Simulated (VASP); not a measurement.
A run of VASP 6.6.1:

Contents of INCAR:

```
  ALGO = Normal
  EDIFF = 1E-7
  ENCUT = 520
  GGA = PE
  ISIF = 2
  ISMEAR = 0
  LASPH = T
  LCHARG = T
  LELF = T
  LREAL = F
  LVHAR = T
  LWAVE = F
  NBANDS = 21
  NELM = 100
  PREC = Accurate
  SIGMA = 0.1
```

File KPOINTS:

```
k-points
0
Gamma
  6 6 6
```

Contents of POSCAR:

```
BAs
1.0
    5.1505953100      0.0000000000      0.0000000000
   -2.5752976500      4.4605463800      0.0000000000
    0.0000000000      0.0000000000      3.2683100300
B As
3 3
Direct
    0.3127746600      0.0000000000      0.3333333300
    0.0000000000      0.3127746600      0.6666666700
    0.6872253400      0.6872253400      0.0000000000
    0.6872253400      0.0000000000      0.3333333300
    0.0000000000      0.6872253400      0.6666666700
    0.3127746600      0.3127746600      0.0000000000
```

Potentials or basis: VASP PAW PBE potentials, release 64 (B, As).

Command:

```sh
$ cat potpaw_PBE.64/B/POTCAR potpaw_PBE.64/As/POTCAR > POTCAR
$ mpirun -np 1 vasp_std > vasp.out
```

Hardware: 1 thread of Intel(R) Xeon(R) 6975P-C (Granite Rapids) (shared host).

Problem. Estimate the wall time of this run.

Solution. Wall time 20 s on 1 thread of Intel(R) Xeon(R) 6975P-C (Granite Rapids), on a shared host, peak memory 0.21 GiB. Counts: scf iterations 15, k points 34.
